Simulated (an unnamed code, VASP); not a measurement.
Two plane-wave programs on BaO3

```
Ba O
1.0
     3.42603    0.00000    0.00000
     0.00000    3.42603    0.00000
     0.00000    0.00000    5.29518
Ba O
1 3
Direct
  0.00000 0.00000 0.50000
  0.50000 0.50000 0.00000
  0.00000 0.00000 0.90347
  0.00000 0.00000 0.09653
```

Alike in both runs: task single point; functional PBE; k mesh 6 × 6 × 4; occupations gaussian, width 0.1 eV; collinear spin.

```csv
,VASP,unnamed code
version,VASP 6.6.1,unnamed code
potentials or method,"VASP PAW PBE potentials, release 64 (Ba_sv, O)","scalar-relativistic, plane waves, PAW"
plane-wave cutoff (eV),600,420
valence electrons in the cell,28,28
```

|  | VASP | unnamed code | unnamed code less VASP |
| --- | --- | --- | --- |
| gap on the k mesh at the Fermi level (eV) | none | none | - |
| rms of the force components (eV/Å) | 11.908 | 10.076 | -1.8318 |
| net moment per atom (μB) | 0.53 | 0.53 | -0.001 |
| size of the moment on the site where the two differ most (μB) | 0.50 | 0.26 | -0.243 |

Site moments also hang on the region over which each program counts them. Atom by atom the forces differ by 1.832 eV/Å (rms over components). A gap of «none» marks a metal or a gap that the smearing closes.

Neither program's run includes spin-orbit coupling. Noted on VASP's run: the standard files for N, O and F lose accuracy on very short bonds.

Cost of the runs:

|  | VASP | unnamed code |
| --- | --- | --- |
| wall time | not given | 8.7 s |
| run on | 1 core | 1 thread |
| processor | virtual AMD Turin | Intel Xeon Platinum 8259CL (Skylake/Cascade Lake) |
| launch command | `mpirun -np 1 vasp_std > vasp.out` | `dft run input.yaml --threads 1 --pin off --max-ram 2560MiB --backend cpu --events-out ev --progress --plain --runs-dir out` |

Each run was timed once on a host shared with other jobs, which can slow it. A time includes anything else that the run computed. The unnamed code was a development build. These times show the scale of the cost.
